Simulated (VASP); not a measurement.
# Pd3PtSe8 (P-3m1) in VASP: single point with PBE

Aim: the single point of Pd3PtSe8 with PBE.

Program: VASP 6.6.1. These are calculated values, not measurements. Logs are shortened: lines on timing, memory, paths and dates and some standing lists are left out, and cuts for length are marked.

### 1 The cell of the first run

Symmetry: P-3m1, No. 164, trigonal system. The conventional cell has a = 7.601 Å, b = 7.601 Å, c = 5.008 Å, α = 90.00°, β = 90.00°, γ = 120.00°. Pd (site symmetry 2/m) has 6 Se at 2.53 to 2.56 Å within 3.3 Å. Within 3.3 Å of Pt (site symmetry -3m) lie 6 Se at 2.53 Å. Se (site symmetry m) has 1 Pt at 2.53 Å and 2 Pd at 2.56 Å and 2 Se at 3.24 Å within 3.3 Å. Within 3.3 Å of Se (site symmetry 3m) lie 3 Pd at 2.53 Å.

### 2 Single point, PBE

INCAR reads:

```
  PREC = Accurate
  ENCUT = 520
  EDIFF = 1E-6
  ISMEAR = 0
  SIGMA = 0.1
  LREAL = F
  LASPH = T
  NELM = 60
  ALGO = Normal
  ISIF = 2
  LWAVE = F
  LCHARG = F
  GGA = PE
  NBANDS = 56
```

KPOINTS reads:

```
Automatic mesh
0
Gamma
  6 6 8
```

POSCAR reads:

```
Pd3PtSe8
1.0
    7.6012482445      0.0000000029      0.0000000000
   -3.8006241248      6.5828740788      0.0000000000
    0.0000000000      0.0000000000      5.0083592524
Pd Pt Se
3 1 8
Direct
    0.5000000000      0.0000000000      0.0000000000
    0.5000000000      0.5000000000      0.0000000000
    0.0000000000      0.5000000000      0.0000000000
    0.0000000000      0.0000000000      0.0000000000
    0.8350588190      0.1649411810      0.7403734169
    0.8350588190      0.6701176380      0.7403734169
    0.3298823620      0.1649411810      0.7403734169
    0.3333333333      0.6666666667      0.7486658360
    0.6666666667      0.3333333333      0.2513341640
    0.6701176380      0.8350588190      0.2596265831
    0.1649411810      0.3298823620      0.2596265831
    0.1649411810      0.8350588190      0.2596265831
```

Potentials or basis: VASP PAW PBE potentials, release 64 (Pd, Pt, Se).

Started as:

```console
cat potpaw_PBE.64/Pd/POTCAR potpaw_PBE.64/Pt/POTCAR potpaw_PBE.64/Se/POTCAR > POTCAR
mpirun -np 1 vasp_std > vasp.out
```

OUTCAR:

```text
PREC = Accurate
   ENCUT = 520
   EDIFF = 1E-6
   ISMEAR = 0
   LREAL = F
   LASPH = T
   NELM = 60
   ISIF = 2
   GGA = PE

 ion  position               nearest neighbor table
   1  0.500  0.000  0.000-   8 2.53   9 2.53   5 2.56  12 2.56  10 2.56   7 2.56
   2  0.500  0.500  0.000-   8 2.53   9 2.53   6 2.56  11 2.56  10 2.56   7 2.56
   3  0.000  0.500  0.000-   8 2.53   9 2.53   6 2.56  11 2.56   5 2.56  12 2.56
   4  0.000  0.000  0.000-   7 2.53  10 2.53   5 2.53  12 2.53  11 2.53   6 2.53
   5  0.835  0.165  0.740-   4 2.53   1 2.56   3 2.56
   6  0.835  0.670  0.740-   4 2.53   2 2.56   3 2.56
   7  0.330  0.165  0.740-   4 2.53   1 2.56   2 2.56
   8  0.333  0.667  0.749-   3 2.53   1 2.53   2 2.53
   9  0.667  0.333  0.251-   3 2.53   1 2.53   2 2.53
  10  0.670  0.835  0.260-   4 2.53   1 2.56   2 2.56
  11  0.165  0.330  0.260-   4 2.53   2 2.56   3 2.56
  12  0.165  0.835  0.260-   4 2.53   1 2.56   3 2.56

  LATTYP: Found a hexagonal cell.
 ALAT       =     7.6012482445
 C/A-ratio  =     0.6588864212

  Lattice vectors:

 A1 = (   7.6012482445,   0.0000000029,   0.0000000000)
 A2 = (  -3.8006241248,   6.5828740788,   0.0000000000)
 A3 = (   0.0000000000,   0.0000000000,   5.0083592524)

Analysis of symmetry for initial positions (statically):
=====================================================================
 Subroutine PRICEL returns:
 Original cell was already a primitive cell.

 Routine SETGRP: Setting up the symmetry group for a
 hexagonal supercell.

 Subroutine GETGRP returns: Found 12 space group operations
 (whereof 12 operations were pure point group operations)
 out of a pool of 24 trial point group operations.

The static configuration has the point symmetry D_3d.

Analysis of symmetry for dynamics (positions and initial velocities):
=====================================================================
 Subroutine PRICEL returns:
 Original cell was already a primitive cell.

 Routine SETGRP: Setting up the symmetry group for a
 hexagonal supercell.

 Subroutine GETGRP returns: Found 12 space group operations
 (whereof 12 operations were pure point group operations)
 out of a pool of 24 trial point group operations.

The dynamic configuration has the point symmetry D_3d.

 Subroutine INISYM returns: Found 12 space group operations
 (whereof 12 operations are pure point group operations),
 and found     1 'primitive' translations

----------------------------------------------------------------------------------------

                                     Primitive cell

  volume of cell :     250.6086

  direct lattice vectors                    reciprocal lattice vectors
     7.601248244  0.000000003  0.000000000     0.131557340  0.075954666  0.000000000
    -3.800624125  6.582874079  0.000000000    -0.000000000  0.151909331  0.000000000
     0.000000000  0.000000000  5.008359252     0.000000000  0.000000000  0.199666188

  length of vectors
     7.601248244  7.601248245  5.008359252     0.151909331  0.151909331  0.199666188

  position of ions in fractional coordinates (direct lattice)
     0.500000000  0.000000000  0.000000000
     0.500000000  0.500000000  0.000000000
     0.000000000  0.500000000  0.000000000
     0.000000000  0.000000000  0.000000000
     0.835058819  0.164941181  0.740373417
     0.835058819  0.670117638  0.740373417
     0.329882362  0.164941181  0.740373417
     0.333333333  0.666666667  0.748665836
     0.666666667  0.333333333  0.251334164
     0.670117638  0.835058819  0.259626583
     0.164941181  0.329882362  0.259626583
     0.164941181  0.835058819  0.259626583

  ion indices of the primitive-cell ions
   primitive index   ion index
                 1           1
                 2           2
                 3           3
                 4           4
                 5           5
                 6           6
                 7           7
                 8           8
                 9           9
                10          10
                11          11
                12          12

----------------------------------------------------------------------------------------

 KPOINTS: Automatic mesh

Automatic generation of k-mesh.
 Grid dimensions read from file:
 generate k-points for:    6    6    8

 Generating k-lattice:

  Cartesian coordinates                     Fractional coordinates (reciprocal lattice)
     0.021926223  0.012659111  0.000000000     0.166666667 -0.000000000  0.000000000
    -0.000000000  0.025318222  0.000000000    -0.000000000  0.166666667  0.000000000
     0.000000000  0.000000000  0.024958273     0.000000000  0.000000000  0.125000000

  Length of vectors
     0.025318222  0.025318222  0.024958273

  Shift w.r.t. Gamma in fractional coordinates (k-lattice)
     0.000000000  0.000000000  0.000000000

 Subroutine IBZKPT returns following result:
 ===========================================

 Found     44 irreducible k-points:

 Following reciprocal coordinates:
            Coordinates               Weight
  0.000000  0.000000  0.000000      1.000000
  0.166667  0.000000  0.000000      6.000000
  0.333333 -0.000000  0.000000      6.000000
  0.500000  0.000000  0.000000      3.000000
  0.166667  0.166667  0.000000      6.000000
  0.333333  0.166667  0.000000     12.000000
[... 16 lines left out ...]
  0.500000  0.000000  0.250000      6.000000
  0.166667  0.166667  0.250000     12.000000
 [... further k-points ...]
   k-points           NKPTS =     44   k-points in BZ     NKDIM =     44   number of bands    NBANDS=     56
   number of dos      NEDOS =    301   number of ions     NIONS =     12
   total plane-waves  NPLWV = 144000
   dimension x,y,z NGX =    60 NGY =   60 NGZ =   40
   dimension x,y,z NGXF=   120 NGYF=  120 NGZF=   80
   ions per type =               3   1   8
   NGX,Y,Z   is equivalent  to a cutoff of  13.12, 13.12, 13.28 a.u.
   NGXF,Y,Z  is equivalent  to a cutoff of  26.25, 26.25, 26.55 a.u.
 SYSTEM =  unknown system
   PREC   = accura    normal or accurate (medium, high low for compatibility)
   ISTART =      0    job   : 0-new  1-cont  2-samecut
   ICHARG =      2    charge: 1-file 2-atom 10-const
   ISPIN  =      1    spin polarized calculation?
   LNONCOLLINEAR =      F non collinear calculations
   LSORBIT =      F    spin-orbit coupling
   LASPH  =      T    aspherical Exc in radial PAW
   ENCUT  =  520.0 eV  38.22 Ry    6.18 a.u.  14.13 14.13  9.31*2*pi/ulx,y,z
   NELM   =     60;   NELMIN=  2; NELMDL= -5     # of ELM steps
   EDIFF  = 0.1E-05   stopping-criterion for ELM
   LREAL  =      F    real-space projection
   EDIFFG = 0.1E-04   stopping-criterion for IOM
   NSW    =      0    number of steps for IOM
   IBRION =     -1    ionic relax: 0-MD 1-quasi-New 2-CG
   NFREE  =      0    steps in history (QN), initial steepest desc. (CG)
   ISIF   =      2    stress and relaxation
   ISYM   =      2    0-nonsym 1-usesym 2-fastsym
   POTIM  = 0.5000    time-step for ionic-motion
   TEBEG  =    0.0;   TEEND  =   0.0 temperature during run
   PSTRESS=    0.0 pullay stress
   NELECT =      88.0000    total number of electrons
   NUPDOWN=      -1.0000    fix difference up-down
   EMIN   =  10.00;   EMAX   =-10.00  energy-range for DOS
   EFERMI =   0.00;   METHOD = LEGACY
   ISMEAR =     0;   SIGMA  =   0.10  broadening in eV -4-tet -1-fermi 0-gaus
   EFERMI_NEDOS =   21; number of points for ismear=-14 and -15
   IALGO  =     38    algorithm
   IMIX   =      4    mixing-type and parameters
     AMIX     =   0.40;   BMIX     =  1.00
     AMIX_MAG =   1.60;   BMIX_MAG =  1.00
  volume/ion in A,a.u.               =      20.88       140.93
  Fermi-wavevector in a.u.,A,eV,Ry     =   1.154969  2.182575 18.149545  1.333954
  Thomas-Fermi vector in A             =   2.291602
   LORBIT       =      0    0 simple, 1 ext, 2 COOP (PROOUT), +10 PAW based schemes
   GGA     = PE    functional components
   LHFCALC =     F    Hartree Fock is set to
   AEXX    =    0.0000 exact exchange contribution
   IVDW    =     0    specifies the selected vdW correction
   LEPSILON=     F    determine dielectric tensor
   LRPA    =     F    only Hartree local field effects (RPA)
 non-spin polarized calculation
 Gauss-broadening in eV      SIGMA  =   0.10
  energy-cutoff  :      520.00
  volume of cell :      250.61
 maximum number of plane-waves:      6781
 NGX is ok and might be reduce to    60
   NGX = 29   NGY = 29   NGZ = 19

 number of electron      88.0000004 magnetization

 Free energy of the ion-electron system (eV)
  ---------------------------------------------------
  ext. energy  EPLUGINS =         0.00000000
  ---------------------------------------------------
  free energy    TOTEN  =       -53.45092807 eV

  energy without entropy =      -53.42777706  energy(sigma->0) =      -53.43935257

 E-fermi :   5.5322     XC(G=0): -10.4539

 val. band max:        5.4891006488   @ k =   0.0000   0.3333   0.1250
 cond. band min:       5.5420163923   @ k =   0.3333   0.3333   0.5000
 fundamental gap:      0.0529157435
 Fermi energy:         5.5321602921

 k-point     1 :       0.0000    0.0000    0.0000
  band No.  band energies     occupation
      1      -9.2591      2.00000
      2      -7.7990      2.00000
      3      -7.7990      2.00000
      4      -7.6734      2.00000
      5      -7.4564      2.00000
      6      -7.4564      2.00000
[... 48 lines left out ...]
     55      10.6417      0.00000
     56      10.9257      0.00000

 k-point     2 :       0.1667    0.0000    0.0000
  band No.  band energies     occupation
      1      -9.1951      2.00000
      2      -7.9954      2.00000
      3      -7.8410      2.00000
      4      -7.7687      2.00000
      5      -7.4082      2.00000
      6      -7.3680      2.00000
[... 48 lines left out ...]
     55      10.8811      0.00000
     56      10.9842      0.00000

 k-point     3 :       0.3333   -0.0000    0.0000
  band No.  band energies     occupation
      1      -9.0120      2.00000
      2      -8.3448      2.00000
      3      -7.9046      2.00000
      4      -7.8613      2.00000
      5      -7.3322      2.00000
      6      -7.2624      2.00000
[... 1172 lines left out ...]
 k-point    23 :       0.5000    0.0000    0.2500
  band No.  band energies     occupation
      1      -8.5825      2.00000
      2      -8.4165      2.00000
      3      -7.8326      2.00000
      4      -7.7882      2.00000
      5      -7.3718      2.00000
      6      -7.3147      2.00000
[... 48 lines left out ...]
     55      11.7462      0.00000
     56      11.9019      0.00000

 k-point    24 :       0.1667    0.1667    0.2500
  band No.  band energies     occupation
      1      -8.8310      2.00000
      2      -8.0599      2.00000
      3      -7.9231      2.00000
      4      -7.6580      2.00000
      5      -7.4214      2.00000
      6      -7.4006      2.00000
[... 48 lines left out ...]
     55      11.1232      0.00000
     56      11.3120      0.00000

 [... further k-points ...]

------------------------ aborting loop because EDIFF is reached ----------------------------------------

  FORCE on cell =-STRESS in cart. coord.  units (eV):
  Direction    XX          YY          ZZ          XY          YZ          ZX
  --------------------------------------------------------------------------------------
  -------------------------------------------------------------------------------------
  Total       -0.0578442     -0.0578442     -0.0956480      0.0000000     -0.0000000      0.0000000
  in kB       -0.3698062     -0.3698062     -0.6114916      0.0000000     -0.0000000      0.0000000
  external PRESSURE =      -0.4503680 kB  Pullay stress =       0.0000000 kB

 VOLUME and BASIS-vectors are now :
 -----------------------------------------------------------------------------
  energy-cutoff  :      520.00
  volume of cell :      250.61
      direct lattice vectors                 reciprocal lattice vectors
     7.601248244  0.000000003  0.000000000     0.131557340  0.075954666  0.000000000
    -3.800624125  6.582874079  0.000000000    -0.000000000  0.151909331  0.000000000
     0.000000000  0.000000000  5.008359252     0.000000000  0.000000000  0.199666188

 POSITION                                       TOTAL-FORCE (eV/Angst)
 -----------------------------------------------------------------------------------
      3.80062      0.00000      0.00000        -0.000000      0.000000      0.000000
      1.90031      3.29144      0.00000        -0.000000      0.000000      0.000000
     -1.90031      3.29144      0.00000        -0.000000      0.000000      0.000000
      0.00000      0.00000      0.00000        -0.000000      0.000000      0.000000
      5.72061      1.08579      3.70806         0.003898     -0.002251     -0.003852
      3.80062      4.41130      3.70806        -0.000000      0.004502     -0.003852
      1.88064      1.08579      3.70806        -0.003898     -0.002251     -0.003852
     -0.00000      4.38858      3.74959        -0.000000      0.000000      0.000868
      3.80062      2.19429      1.25877        -0.000000      0.000000     -0.000868
      1.91999      5.49709      1.30030         0.003898      0.002251      0.003852
     -0.00000      2.17157      1.30030         0.000000     -0.004502      0.003852
     -1.91999      5.49709      1.30030        -0.003898      0.002251      0.003852
 -----------------------------------------------------------------------------------
    total drift:                               -0.000000     -0.000000     -0.000000

  FREE ENERGIE OF THE ION-ELECTRON SYSTEM (eV)
  ---------------------------------------------------
  free  energy   TOTEN  =       -53.4509280665 eV

  energy  without entropy=      -53.4277770637  energy(sigma->0) =      -53.43935257
```

Wall time 10 min (1 thread of Intel Xeon Platinum 8259CL at 2.50GHz (Skylake/Cascade Lake), shared host); peak memory 0.71 GiB.

What came out:

```yaml
Free_energy: -53.4509 eV
Pressure: 0.0 GPa
Largest_force: 0.006 eV/Å
Band_gap_on_the_k_mesh: zero (band 44 reaches 6.08 eV, above the bottom of band 45 at 5.42 eV)
```

Forces on the atoms (eV/Å):
```
Pd   0.000  0.000  0.000
Pd   0.000  0.000  0.000
Pd   0.000  0.000  0.000
Pt   0.000  0.000  0.000
Se   0.004 -0.002 -0.004
Se   0.000  0.005 -0.004
Se  -0.004 -0.002 -0.004
Se   0.000  0.000  0.001
Se   0.000  0.000 -0.001
Se   0.004  0.002  0.004
Se   0.000 -0.005  0.004
Se  -0.004  0.002  0.004
```

Caveat: spin-orbit coupling is left out, which moves the levels of the heavy elements.
